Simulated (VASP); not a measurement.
# MoP4: single point with PBEsol

The system is MoP4.

```
CELL_PARAMETERS angstrom
2.62042 -5.50164 0.00479
2.62042 5.50164 0.00479
-2.01401 0.00000 5.44051
ATOMIC_POSITIONS crystal
Mo 0.94205 0.05795 0.25000
Mo 0.05795 0.94205 0.75000
P 0.18295 0.37419 0.68200
P 0.62581 0.81705 0.81800
P 0.81705 0.62581 0.31800
P 0.37419 0.18295 0.18200
P 0.05688 0.49731 0.19006
P 0.50269 0.94312 0.30994
P 0.94312 0.50269 0.80994
P 0.49731 0.05688 0.69006
```

This cell differs from its parent crystal: biaxial strain in the a-b plane: -1.0 %.

- Program: VASP 6.6.1
- Task: single point
- Functional: PBEsol
- Potentials or basis: VASP PAW PBE potentials, release 64 (Mo_sv, P)
- Cutoff: 500 eV
- k mesh: 8 × 8 × 8
- Occupations: gaussian, width 0.1 eV
- Spin: no spin polarisation
- Dipole correction: no
- Further INCAR settings: ALGO = Normal; EDIFF = 1e-06; NBANDS = 45

```yaml
Pressure: 2.7 GPa
Largest_force: 0.131 eV/Å
Band_gap_on_the_k_mesh: zero (bands 34 and 35 overlap by 0.18 eV)
```

Forces on the atoms (eV/Å):
```
Mo   0.000  0.122  0.000
Mo   0.000 -0.122  0.000
P    0.088  0.025 -0.094
P   -0.088  0.025  0.094
P   -0.088 -0.025  0.094
P    0.088 -0.025 -0.094
P    0.022 -0.004 -0.127
P   -0.022 -0.004  0.127
P   -0.022  0.004  0.127
P    0.022  0.004 -0.127
```

Stress tensor (GPa, compression positive):
```
 4.58  0.00 -0.25
 0.00  4.85  0.00
-0.25  0.00 -1.23
```

Levels at points of the mesh, in eV from the Fermi level:
```
           k point  band 32  band 33  band 34  band 35  band 36  band 37
(0.00, 0.00, 0.00)    -0.67    -0.59    -0.33     0.32     0.40     1.14
(0.50, 0.00, 0.00)    -2.01    -1.48    -0.45     0.09     1.47     1.55
(0.50, 0.50, 0.00)    -1.51    -1.32    -1.03     0.83     0.93     1.20
(0.00, 0.00, 0.50)    -2.37    -0.23    -0.23     1.15     1.15     1.80
(0.50, 0.00, 0.50)    -1.84    -1.62    -1.34     0.46     0.77     1.19
(0.50, 0.50, 0.50)    -2.38    -1.69    -1.69     1.28     1.28     1.44
```

Wall time 26 min on 1 thread of Oxide Virtual Turin-like Processor (shared host), peak memory 0.78 GiB.

Caveat: the cell differs from its parent crystal (biaxial strain in the a-b plane: -1.0 %); the stress differs along the axes, from -1 to 5 GPa; the PAW data sets were made with another functional, which shifts forces and pressure a little.
